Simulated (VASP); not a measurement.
The system is ZnCd2Te3.

```
Zn Cd Te
1.0
     7.23679    0.00000    0.00000
    -3.61839    6.26724    0.00000
     0.00000    0.00000    3.99358
Zn Cd Te
1 2 3
Direct
  0.00000 0.00000 0.00000
  0.33333 0.66667 0.00000
  0.66667 0.33333 0.00000
  0.50000 0.00000 0.50000
  0.00000 0.50000 0.50000
  0.50000 0.50000 0.50000
```

| Property | Result |
| --- | --- |
| Program | VASP 6.6.1 |
| Task | relaxation of cell and atoms |
| Functional | PBEsol |
| Potentials or basis | VASP PAW PBE potentials, release 64 (Zn, Cd, Te) |
| Cutoff | 500 eV |
| k mesh | 6 × 6 × 6 |
| Occupations | fermi-dirac, width 0.03 eV |
| Spin | no spin polarisation |

At the start: pressure 2.3 GPa; volume 30.19 Å³/atom.

Q: How do energy, volume and symmetry change on relaxing?

A: Over 13 steps the energy falls by 24.6 meV/atom and the volume is 31.24 Å³/atom (+3.5 %); space group P6/mmm (No. 191, to 0.1 Å) before and after.

The path:
```
step  energy change (eV)  largest force (eV/Å)  pressure (GPa)  volume (Å³)
   1              0.0000                0.0000            2.35       181.13
   2             -0.0727                0.0000           -0.45       192.96
   3             -0.0752                0.0000           -0.07       191.04
   4             -0.0772                0.0000           -0.06       190.78
   5             -0.0834                0.0000            0.05       190.00
   6             -0.1113                0.0000            0.29       188.35
   7             -0.1430                0.0000            0.53       184.78
   8             -0.1440                0.0000            0.49       185.27
   9             -0.1454                0.0000            0.34       185.66
  10             -0.1456                0.0000            0.25       185.94
  11             -0.1462                0.0000            0.19       186.24
  12             -0.1472                0.0000            0.04       187.14
  13             -0.1473                0.0000           -0.01       187.45
```

Final structure:
```yaml
crystal:
  lattice:
    - [7.05233, 0.00000, 0.00000]
    - [-3.52616, 6.10749, 0.00000]
    - [0.00000, 0.00000, 4.35210]
  atoms:
    - { symbol: Zn, position: [0.00000, 0.00000, 0.00000] }
    - { symbol: Cd, position: [0.33333, 0.66667, 0.00000] }
    - { symbol: Cd, position: [0.66667, 0.33333, 0.00000] }
    - { symbol: Te, position: [0.50000, 0.00000, 0.50000] }
    - { symbol: Te, position: [0.00000, 0.50000, 0.50000] }
    - { symbol: Te, position: [0.50000, 0.50000, 0.50000] }
```

Caveat: the PAW data sets were made with another functional, which shifts forces and pressure a little.

Run time: the PBEsol cell relaxation behind this (6 atoms in its input) needed 19 min of wall time on one MPI rank of virtual AMD Turin. Launch command: `mpirun -np 1 vasp_std > vasp.out`. The host was shared with other jobs, which can slow a run.
